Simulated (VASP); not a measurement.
Input of a VASP 6.6.1 run:

The input INCAR:

```
PREC = Accurate
ENCUT = 520
EDIFF = 1E-7
ISMEAR = 0
SIGMA = 0.2
LREAL = F
LASPH = T
NELM = 80
ALGO = Normal
ISIF = 2
LWAVE = F
LCHARG = F
GGA = PE
NBANDS = 43
```

The input KPOINTS:

```
Automatic mesh
0
Gamma
  4 6 6
```

File POSCAR:

```
Cd3S5
1.0
    0.0000000000      0.0000000000      5.0188069737
    7.0790376727      0.0000000000      0.0000000000
   -3.5395188363      6.1306264589      0.0000000000
Cd S
3 5
Direct
    0.5000000000      0.6522718019      1.0000000000
    0.5000000000      0.0000000000      0.6522718019
    0.5000000000      0.3477281981      0.3477281981
    0.2077816322      0.3333333333      0.6666666667
    0.7922183678      0.3333333333      0.6666666667
    0.7922183678      0.6666666667      0.3333333333
    0.2077816322      0.6666666667      0.3333333333
    0.5000000000      0.0000000000      0.0000000000
```

Potentials or basis: VASP PAW PBE potentials, release 64 (Cd, S).

Run with:

```bash
$ cat potpaw_PBE.64/Cd/POTCAR potpaw_PBE.64/S/POTCAR > POTCAR
$ mpirun -np 1 vasp_std > vasp.out
```

Question: Estimate the band gap on the k mesh.

Answer: Zero (bands 33 and 34 overlap by 0.50 eV).

Question: Estimate the pressure.

Answer: 0.2 GPa.

Stress tensor (GPa, compression positive):
```
0.17 0.00 0.00
0.00 0.17 0.00
0.00 0.00 0.33
```

Caveat: semilocal functionals underestimate gaps, and a narrow one can read as zero.

The PBE single point behind this (8 atoms in its input) needed 6.2 min (wall time) on one MPI rank of Intel Xeon 6975P-C (Granite Rapids). The host was shared, so the time is rough.
